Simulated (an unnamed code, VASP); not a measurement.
## Ta2F: VASP beside the unnamed code

```
Ta F
1.0
     1.60300    0.92549    5.44795
    -1.60300    0.92549    5.44795
     0.00000   -1.85098    5.44795
Ta F
2 1
Direct
  0.73975 0.73975 0.73975
  0.26025 0.26025 0.26025
  0.00000 0.00000 0.00000
```

Change from the starting cell: species swapped into the Ho2C type (R-3m, No. 166).

Alike in both runs: task relaxation of cell and atoms; functional PBE; k mesh 6 × 6 × 6; occupations gaussian, width 0.1 eV; no spin polarisation.

|  | VASP | unnamed code |
| --- | --- | --- |
| version | VASP 6.6.1 | unnamed code |
| potentials or method | VASP PAW PBE potentials, release 64 (Ta_pv, F) | scalar-relativistic, plane waves, PAW |
| plane-wave cutoff (eV) | 600 | 420 |
| valence electrons in the cell | 29 | 33 |

The unnamed code gave:

* gap on the k mesh at the Fermi level, each at its own relaxed structure (eV): none
* relaxed volume (Å³/atom): 16.34
* relaxed length of the cell vector where the two differ most in proportion (Å): 5.989

Q: Which values does VASP return?

A: gap on the k mesh at the Fermi level, each at its own relaxed structure (eV): none; relaxed volume (Å³/atom): 16.33; relaxed length of the cell vector where the two differ most in proportion (Å): 6.001.

A gap of «none» marks a metal or a gap that the smearing closes. VASP's potentials hold 29 valence electrons a cell and the unnamed code's 33, so a difference there can come from the potentials and not from the codes.

The k mesh is coarse, so the values compare programs but aren't converged. Neither program's run includes spin-orbit coupling.

Time and hardware:

|  | VASP | unnamed code |
| --- | --- | --- |
| wall time | not given | 14 s |
| run on | 1 core | 1 thread |
| processor | Intel Xeon Platinum 8488C (Sapphire Rapids) | Intel Xeon Platinum 8488C (Sapphire Rapids) |
| launch command | `mpirun -np 1 vasp_std > vasp.out` | `dft run input.yaml --threads 1 --pin off --max-ram 2560MiB --backend cpu --events-out ev --progress --plain --runs-dir out` |

Each run was timed once on a host shared with other jobs, which can slow it. The unnamed code's time covers its whole relaxation, of 9 steps. The unnamed code was a development build. These times show the scale of the cost.
